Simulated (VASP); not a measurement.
A run of VASP 6.6.1 is set up as follows.

INCAR

```
SYSTEM = Ho2O
PREC = Accurate
ENCUT = 600
EDIFF = 1E-7
ISMEAR = 0
SIGMA = 0.2
LREAL = .False.
LASPH = .True.
NELM = 200
ALGO = Normal
ISIF = 3
LWAVE = .False.
LCHARG = .False.
GGA = PE
IBRION = 2
NSW = 36
EDIFFG = -0.08
GGA_COMPAT = .False.
NELMIN = 4
LMAXMIX = 6
```

File KPOINTS:

```
regular mesh
0
Gamma
  6 6 1
  0 0 0
```

The input POSCAR:

```
Ho2O
1.0
    2.8467725600      0.0000000000      0.0000000000
   -1.4233862800      2.4653773500      0.0000000000
    0.0000000000      0.0000000000     16.3906672700
Ho O
4 2
Direct
    0.6666666700      0.3333333300      0.5000000000
    0.0000000000      0.0000000000      0.3337369800
    0.0000000000      0.0000000000      0.0000000000
    0.0000000000      0.0000000000      0.6662630200
    0.6666666700      0.3333333300      0.1668329900
    0.6666666700      0.3333333300      0.8331670100
```

Potentials or basis: VASP PAW PBE potentials, release 64 (Ho_3, O), 4f in core.

Launch:

```console
$ cat potpaw_PBE.64/Ho_3/POTCAR potpaw_PBE.64/O/POTCAR > POTCAR
$ mpirun -np 1 vasp_std > vasp.out
```

(1) Estimate the space group after relaxing (to 0.1 Å).

(2) Predict the relaxed volume.

## Answers

(1) P-6m2 (No. 187).

(2) 19.57 Å³/atom.

Caveat: the k points lie up to 0.52 Å⁻¹ apart in the final cell; a cell axis changed by over 15 % at a fixed basis, so the end point is rough; the run has no spin polarisation.

Timing: the PBE cell relaxation behind this (6 atoms in its input) took 17 min (wall time) on one MPI rank of Intel Xeon 6975P-C (Granite Rapids). The host was shared with other jobs.
